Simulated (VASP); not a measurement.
Set up this calculation in VASP 6.6.1, as the native input.

```yaml
Task: single point
Functional: PBE
Potentials_or_basis: VASP PAW PBE potentials, release 64 (Al, Ni)
Cutoff: 520 eV
k_mesh: 8 × 6 × 2
Occupations: gaussian, width 0.2 eV
Spin: collinear spin, ferromagnetic start
Starting_moments: "[0.0, 0.0, -0.66, -0.66, -0.2, -0.2, -0.2, -0.2, -0.66, -0.66, -0.77, -0.77] μB"
Dipole_correction: no
Further_INCAR_settings: ALGO = Normal; EDIFF = 1e-06; NBANDS = 69
```

The structure of AlNi5 lies in POSCAR:

```
AlNi5
1.0
    2.5730362420      0.0000158054     -0.0000805893
   -0.0000077953      4.4459966016     -0.0063325339
   -0.0004477774     -0.0166245647     11.9734864420
Al Ni
2 10
Direct
    0.9999852352      0.0000281055     -0.0000011190
    0.4999394003      0.5000313649      0.0000005873
    0.4999907100      0.1664926781      0.6659842251
    1.0000077344      0.6664891168      0.6659839668
    0.9999920858      0.3328059251      0.8357074216
    0.5000296457      0.8328067556      0.8357060943
    0.5000005165      0.1672635581      0.1642928907
    0.9999718511      0.6672617744      0.1642927453
    1.0000283311      0.3334586776      0.3340162156
    0.5000180416      0.8334567141      0.3340157313
    1.0000185099     -0.0000481412      0.5000013324
    0.5000179383      0.4999534711      0.4999999085
```

These files were run (other wordings do the same):

INCAR

```
PREC = Accurate ; ENCUT = 520
EDIFF = 1E-6 ; ISMEAR = 0
SIGMA = 0.2 ; LREAL = F
LASPH = T ; NELM = 150
ALGO = Normal ; ISIF = 2
LWAVE = F ; LCHARG = F
ISPIN = 2 ; MAGMOM = 0 0 -0.66 -0.66 -0.2 -0.2 -0.2 -0.2 -0.66 -0.66 -0.77 -0.77
LORBIT = 11 ; LMAXMIX = 4
GGA = PE ; NBANDS = 69
KPAR = 4
```

KPOINTS

```
Automatic mesh
0
Gamma
  8 6 2
```

Potentials or basis: VASP PAW PBE potentials, release 64 (Al, Ni).

Launch:

```bash
$ cat potpaw_PBE.64/Al/POTCAR potpaw_PBE.64/Ni/POTCAR > POTCAR
$ mpirun -np 4 vasp_std > vasp.out
```

It gave:

The pressure is 0.1 GPa. The largest force is 0.013 eV/Å, the net moment is -4.18 μB per cell and the site moments are Al +0.00; Ni -0.57, -0.18, -0.66 (each value once) μB. The valence electrons inside the program's atomic spheres are Al 0.88; Ni 9.22, 9.36, 9.23 (each value once).

Run time: 9.2 min on 4 MPI ranks on Intel(R) Xeon(R) Platinum 8488C (Sapphire Rapids), with other jobs on the host, peak memory 0.73 GiB a rank.
